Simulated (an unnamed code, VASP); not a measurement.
# Si3B4: VASP beside the unnamed code

```
Si B
1.0
     5.28474    0.00000    0.00000
    -2.64237    4.57672    0.00000
     0.00000    0.00000    3.08873
Si B
3 4
Direct
  0.00000 0.50000 0.00000
  0.50000 0.00000 0.00000
  0.50000 0.50000 0.00000
  0.00000 0.00000 0.24653
  0.00000 0.00000 0.75347
  0.33333 0.66667 0.50000
  0.66667 0.33333 0.50000
```

Change from the starting cell: species swapped into the Zr4Al3 type (P6/mmm, No. 191).

Alike in both runs: functional PBE; k mesh 6 × 6 × 4; occupations gaussian, width 0.1 eV; no spin polarisation.

The unnamed code relaxed the structure, and its values are those at the end. VASP's run is a single point on that final structure, the one shown.

|  | VASP | unnamed code |
| --- | --- | --- |
| version | VASP 6.6.1 | unnamed code |
| potentials or method | VASP PAW PBE potentials, release 64 (Si, B) | scalar-relativistic, plane waves, PAW |
| plane-wave cutoff (eV) | 520 | 420 |
| valence electrons in the cell | 24 | 24 |

|  | VASP | unnamed code | unnamed code less VASP |
| --- | --- | --- | --- |
| gap on the k mesh at the Fermi level (eV) | none | none | - |
| pressure (GPa) | -0.1 | -0.1 | +0.03 |
| rms of the force components (eV/Å) | 0.001 | 0.004 | +0.0034 |

A gap of «none» marks a metal or a gap that the smearing closes.

The k mesh is coarse, so the values compare programs but aren't converged.

Run times:

|  | VASP | unnamed code |
| --- | --- | --- |
| wall time | not given | 19 s |
| run on | 1 core | 1 thread |
| processor | Intel Xeon Platinum 8375C (Ice Lake) | Intel Xeon 6975P-C (Granite Rapids) |
| launch command | `mpirun -np 1 vasp_std > vasp.out` | `dft run input.yaml --threads 1 --pin off --max-ram 2048MiB --backend cpu --events-out ev --progress --plain --runs-dir out` |

Each time is that of a single run on a shared host, so it is rough. The unnamed code's time covers its whole relaxation, of 14 steps. The unnamed code was a development build.
